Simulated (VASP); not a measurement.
# SrTe (m.n3) in VASP: single point with PBE

Aim: the single point of SrTe (m.n3) with PBE.

All numbers are computed with VASP 6.6.1; they aren't measurements. Logs are shortened: lines on timing, memory, paths and dates and some standing lists are left out, and cuts for length are marked.

## Step 1: The cell of the first run

The cell holds a slab with vacuum, 12 atoms: a = 4.751 Å, b = 4.751 Å, c = 30.798 Å, α = 90.00°, β = 90.00°, γ = 90.00°.

## Step 2: Single point, PBE

INCAR reads:

```
SYSTEM = SrTe
PREC = Accurate
ENCUT = 400
EDIFF = 1E-6
ISMEAR = 0
SIGMA = 0.03
LREAL = .False.
LASPH = .True.
NELM = 120
ALGO = Normal
ISIF = 2
LWAVE = .False.
LCHARG = .True.
LDIPOL = .True.
IDIPOL = 3
DIPOL = 0.5 0.5 0.500
GGA = PE
LELF = .True.
LVHAR = .True.
LVACPOTAV = .True.
NBANDS = 60
GGA_COMPAT = .False.
NELMDL = -8
```

KPOINTS reads:

```
regular mesh
0
Gamma
  6 6 1
  0 0 0
```

POSCAR reads:

```
SrTe
1.0
    4.7512551359      0.0000000000      0.0000000000
    0.0000000000      4.7512551359      0.0000000000
    0.0000000000      0.0000000000     30.7982235980
Sr Te
6 6
Direct
    0.0000000000      0.0000000000      0.2307913273
    0.5000000000      0.5000000000      0.3352247209
    1.0000000000      1.0000000000      0.4459715778
    0.5000000000      0.5000000000      0.5540282834
    1.0000000000      1.0000000000      0.6647750184
    0.5000000000      0.5000000000      0.7692085464
    0.5000000000      0.5000000000      0.2252368410
    0.0000000000      1.0000000000      0.3372023189
    0.5000000000      0.5000000000      0.4450389028
    1.0000000000      1.0000000000      0.5549613397
    0.5000000000      0.5000000000      0.6627977964
    0.0000000000      1.0000000000      0.7747633273
```

Potentials or basis: VASP PAW PBE potentials, release 64 (Sr_sv, Te).

On the command line:

```
> cat potpaw_PBE.64/Sr_sv/POTCAR potpaw_PBE.64/Te/POTCAR > POTCAR
> mpirun -np 1 vasp_std > vasp.out
```

OUTCAR:

```text
SYSTEM = SrTe
   PREC = Accurate
   ENCUT = 400
   EDIFF = 1E-6
   ISMEAR = 0
   LREAL = .False.
   LASPH = .True.
   NELM = 120
   ISIF = 2
   GGA = PE
   NELMDL = -8

 ion  position               nearest neighbor table
   1  0.000  0.000  0.231-   8 3.28   7 3.36   7 3.36   7 3.36   7 3.36   2 4.65   2 4.65   2 4.65
                             2 4.65
   2  0.500  0.500  0.335-   8 3.36   8 3.36   8 3.36   8 3.36   9 3.38   7 3.39   1 4.65   1 4.65
                             1 4.65   1 4.65   3 4.79   3 4.79   3 4.79   3 4.79
   3  0.000  0.000  0.446-   8 3.35  10 3.36   9 3.36   9 3.36   9 3.36   9 3.36   4 4.73   4 4.73
                             4 4.73   4 4.73   2 4.79   2 4.79   2 4.79   2 4.79
   4  0.500  0.500  0.554-  11 3.35   9 3.36  10 3.36  10 3.36  10 3.36  10 3.36   3 4.73   3 4.73
                             3 4.73   3 4.73   5 4.79   5 4.79   5 4.79   5 4.79
   5  0.000  0.000  0.665-  11 3.36  11 3.36  11 3.36  11 3.36  10 3.38  12 3.39   6 4.65   6 4.65
                             6 4.65   6 4.65   4 4.79   4 4.79   4 4.79   4 4.79
   6  0.500  0.500  0.769-  11 3.28  12 3.36  12 3.36  12 3.36  12 3.36   5 4.65   5 4.65   5 4.65
                             5 4.65
   7  0.500  0.500  0.225-   1 3.36   1 3.36   1 3.36   1 3.36   2 3.39
   8  0.000  0.000  0.337-   1 3.28   3 3.35   2 3.36   2 3.36   2 3.36   2 3.36
   9  0.500  0.500  0.445-   4 3.36   3 3.36   3 3.36   3 3.36   3 3.36   2 3.38
  10  0.000  0.000  0.555-   3 3.36   4 3.36   4 3.36   4 3.36   4 3.36   5 3.38
  11  0.500  0.500  0.663-   6 3.28   4 3.35   5 3.36   5 3.36   5 3.36   5 3.36
  12  0.000  0.000  0.775-   6 3.36   6 3.36   6 3.36   6 3.36   5 3.39

  LATTYP: Found a simple tetragonal cell.
 ALAT       =     4.7512551359
 C/A-ratio  =     6.4821237162

  Lattice vectors:

 A1 = (   4.7512551359,   0.0000000000,   0.0000000000)
 A2 = (   0.0000000000,   4.7512551359,   0.0000000000)
 A3 = (   0.0000000000,   0.0000000000,  30.7982235980)

Analysis of symmetry for initial positions (statically):
=====================================================================
 Subroutine PRICEL returns:
 Original cell was already a primitive cell.

 Routine SETGRP: Setting up the symmetry group for a
 simple tetragonal supercell.

 Subroutine GETGRP returns: Found 16 space group operations
 (whereof  8 operations were pure point group operations)
 out of a pool of 16 trial point group operations.

The static configuration has the point symmetry C_4v.
 The point group associated with its full space group is D_4h.

Analysis of symmetry for dynamics (positions and initial velocities):
=====================================================================
 Subroutine PRICEL returns:
 Original cell was already a primitive cell.

 Routine SETGRP: Setting up the symmetry group for a
 simple tetragonal supercell.

 Subroutine GETGRP returns: Found 16 space group operations
 (whereof  8 operations were pure point group operations)
 out of a pool of 16 trial point group operations.

The dynamic configuration has the point symmetry C_4v.
 The point group associated with its full space group is D_4h.

 Subroutine INISYM returns: Found 16 space group operations
 (whereof  8 operations are pure point group operations),
 and found     1 'primitive' translations

----------------------------------------------------------------------------------------

                                     Primitive cell

  volume of cell :     695.2522

  direct lattice vectors                    reciprocal lattice vectors
     4.751255136  0.000000000  0.000000000     0.210470701  0.000000000  0.000000000
     0.000000000  4.751255136  0.000000000     0.000000000  0.210470701  0.000000000
     0.000000000  0.000000000 30.798223598     0.000000000  0.000000000  0.032469405

  length of vectors
     4.751255136  4.751255136 30.798223598     0.210470701  0.210470701  0.032469405

  position of ions in fractional coordinates (direct lattice)
     0.000000000  0.000000000  0.230791327
     0.500000000  0.500000000  0.335224721
     0.000000000  0.000000000  0.445971578
     0.500000000  0.500000000  0.554028283
     0.000000000  0.000000000  0.664775018
     0.500000000  0.500000000  0.769208546
     0.500000000  0.500000000  0.225236841
     0.000000000  0.000000000  0.337202319
[... 33 lines left out ...]
     0.000000000  0.000000000  0.032469405     0.000000000  0.000000000  1.000000000

  Length of vectors
     0.035078450  0.035078450  0.032469405

  Shift w.r.t. Gamma in fractional coordinates (k-lattice)
     0.000000000  0.000000000  0.000000000

 Subroutine IBZKPT returns following result:
 ===========================================

 Found     10 irreducible k-points:

 Following reciprocal coordinates:
            Coordinates               Weight
  0.000000  0.000000  0.000000      1.000000
  0.166667  0.000000  0.000000      4.000000
  0.333333  0.000000  0.000000      4.000000
  0.500000  0.000000  0.000000      2.000000
  0.166667  0.166667  0.000000      4.000000
  0.333333  0.166667  0.000000      8.000000
  0.500000  0.166667  0.000000      4.000000
  0.333333  0.333333  0.000000      4.000000
  0.500000  0.333333  0.000000      4.000000
  0.500000  0.500000  0.000000      1.000000
   k-points           NKPTS =     10   k-points in BZ     NKDIM =     10   number of bands    NBANDS=     60
   number of dos      NEDOS =    301   number of ions     NIONS =     12
   total plane-waves  NPLWV = 215040
   dimension x,y,z NGX =    32 NGY =   32 NGZ =  210
   dimension x,y,z NGXF=    64 NGYF=   64 NGZF=  420
   ions per type =               6   6
   NGX,Y,Z   is equivalent  to a cutoff of  11.20, 11.20, 11.34 a.u.
   NGXF,Y,Z  is equivalent  to a cutoff of  22.39, 22.39, 22.67 a.u.
 SYSTEM =  SrTe
   PREC   = accura    normal or accurate (medium, high low for compatibility)
   ISTART =      0    job   : 0-new  1-cont  2-samecut
   ICHARG =      2    charge: 1-file 2-atom 10-const
   ISPIN  =      1    spin polarized calculation?
   LNONCOLLINEAR =      F non collinear calculations
   LSORBIT =      F    spin-orbit coupling
   LASPH  =      T    aspherical Exc in radial PAW
   ENCUT  =  400.0 eV  29.40 Ry    5.42 a.u.   7.75  7.75 50.22*2*pi/ulx,y,z
   NELM   =    120;   NELMIN=  2; NELMDL= -8     # of ELM steps
   EDIFF  = 0.1E-05   stopping-criterion for ELM
   LREAL  =      F    real-space projection
   EDIFFG = 0.1E-04   stopping-criterion for IOM
   NSW    =      0    number of steps for IOM
   IBRION =     -1    ionic relax: 0-MD 1-quasi-New 2-CG
   NFREE  =      0    steps in history (QN), initial steepest desc. (CG)
   ISIF   =      2    stress and relaxation
   ISYM   =      2    0-nonsym 1-usesym 2-fastsym
   POTIM  = 0.5000    time-step for ionic-motion
   TEBEG  =    0.0;   TEEND  =   0.0 temperature during run
   PSTRESS=    0.0 pullay stress
   NELECT =      96.0000    total number of electrons
   NUPDOWN=      -1.0000    fix difference up-down
   EMIN   =  10.00;   EMAX   =-10.00  energy-range for DOS
   EFERMI =   0.00;   METHOD = LEGACY
   ISMEAR =     0;   SIGMA  =   0.03  broadening in eV -4-tet -1-fermi 0-gaus
   EFERMI_NEDOS =   21; number of points for ismear=-14 and -15
   IALGO  =     38    algorithm
   IMIX   =      4    mixing-type and parameters
     AMIX     =   0.40;   BMIX     =  1.00
     AMIX_MAG =   1.60;   BMIX_MAG =  1.00
  volume/ion in A,a.u.               =      57.94       390.98
  Fermi-wavevector in a.u.,A,eV,Ry     =   0.846157  1.599005  9.741529  0.715982
  Thomas-Fermi vector in A             =   1.961460
   LORBIT       =      0    0 simple, 1 ext, 2 COOP (PROOUT), +10 PAW based schemes
   GGA     = PE    functional components
   LHFCALC =     F    Hartree Fock is set to
   AEXX    =    0.0000 exact exchange contribution
   IVDW    =     0    specifies the selected vdW correction
   LEPSILON=     F    determine dielectric tensor
   LRPA    =     F    only Hartree local field effects (RPA)
 non-spin polarized calculation
 Gauss-broadening in eV      SIGMA  =   0.03
  energy-cutoff  :      400.00
  volume of cell :      695.25
 maximum number of plane-waves:     12677
 NGX is ok and might be reduce to    32
   NGX = 15   NGY = 15   NGZ =101

 number of electron      96.0000002 magnetization

 dipolmoment           0.000000      0.000000      0.000036 electrons x Angstroem

 Free energy of the ion-electron system (eV)
  ---------------------------------------------------
  ext. energy  EPLUGINS =         0.00000000
  ---------------------------------------------------
  free energy    TOTEN  =       -48.82331459 eV

  energy without entropy =      -48.82331459  energy(sigma->0) =      -48.82331459

 E-fermi :   0.4250     XC(G=0):  -5.8936

 val. band max:        0.1761299163   @ k =   0.0000   0.0000   0.0000
 cond. band min:       2.0091204699   @ k =   0.0000   0.0000   0.0000
 fundamental gap:      1.8329905537
 Fermi energy:         0.4249867144

 k-point     1 :       0.0000    0.0000    0.0000
  band No.  band energies     occupation
      1     -34.7972      2.00000
      2     -34.7969      2.00000
      3     -34.5459      2.00000
      4     -34.5432      2.00000
      5     -34.5282      2.00000
      6     -34.5281      2.00000
[... 619 lines left out ...]
     59       4.5231      0.00000
     60       4.5343      0.00000

------------------------ aborting loop because EDIFF is reached ----------------------------------------

  FORCE on cell =-STRESS in cart. coord.  units (eV):
  Direction    XX          YY          ZZ          XY          YZ          ZX
  --------------------------------------------------------------------------------------
  -------------------------------------------------------------------------------------
  Total       -1.6203851     -1.6203851      0.0503352      0.0000000      0.0000000      0.0000000
  in kB       -3.7341044     -3.7341044      0.1159952      0.0000000      0.0000000      0.0000000
  external PRESSURE =      -2.4507379 kB  Pullay stress =       0.0000000 kB

 VOLUME and BASIS-vectors are now :
 -----------------------------------------------------------------------------
  energy-cutoff  :      400.00
  volume of cell :      695.25
      direct lattice vectors                 reciprocal lattice vectors
     4.751255136  0.000000000  0.000000000     0.210470701  0.000000000  0.000000000
     0.000000000  4.751255136  0.000000000     0.000000000  0.210470701  0.000000000
     0.000000000  0.000000000 30.798223598     0.000000000  0.000000000  0.032469405

 POSITION                                       TOTAL-FORCE (eV/Angst)
 -----------------------------------------------------------------------------------
      0.00000      0.00000      7.10796        -0.000000     -0.000000     -0.001490
      2.37563      2.37563     10.32433         0.000000     -0.000000     -0.005592
      0.00000      0.00000     13.73513        -0.000000     -0.000000      0.000408
      2.37563      2.37563     17.06309        -0.000000      0.000000     -0.000408
      0.00000      0.00000     20.47389        -0.000000      0.000000      0.005592
      2.37563      2.37563     23.69026        -0.000000     -0.000000      0.001490
      2.37563      2.37563      6.93689        -0.000000      0.000000     -0.002054
      0.00000      0.00000     10.38523        -0.000000      0.000000     -0.002320
      2.37563      2.37563     13.70641        -0.000000      0.000000     -0.002327
      0.00000      0.00000     17.09182        -0.000000     -0.000000      0.002327
      2.37563      2.37563     20.41299        -0.000000     -0.000000      0.002320
      0.00000      0.00000     23.86133        -0.000000     -0.000000      0.002054
 -----------------------------------------------------------------------------------
    total drift:                                0.000000     -0.000000      0.008743

  FREE ENERGIE OF THE ION-ELECTRON SYSTEM (eV)
  ---------------------------------------------------
  free  energy   TOTEN  =       -48.8233145897 eV

  energy  without entropy=      -48.8233145897  energy(sigma->0) =      -48.82331459

 vacuum level on the upper side and lower side of the slab         4.705         4.705
```

It took 9.5 min on 1 thread of Intel Xeon Platinum 8559C (Emerald Rapids), shared host; peak memory 0.57 GiB.

What came out:

| Item | Value |
| --- | --- |
| Free energy | -48.8233 eV |
| Largest force | 0.006 eV/Å |
| Band gap on the k mesh | 1.83 eV, direct |

Forces on the atoms (eV/Å):
```
Sr   0.000  0.000 -0.001
Sr   0.000  0.000 -0.006
Sr   0.000  0.000  0.000
Sr   0.000  0.000  0.000
Sr   0.000  0.000  0.006
Sr   0.000  0.000  0.001
Te   0.000  0.000 -0.002
Te   0.000  0.000 -0.002
Te   0.000  0.000 -0.002
Te   0.000  0.000  0.002
Te   0.000  0.000  0.002
Te   0.000  0.000  0.002
```

Caveat: spin-orbit coupling is left out, which moves the levels of the heavy elements.
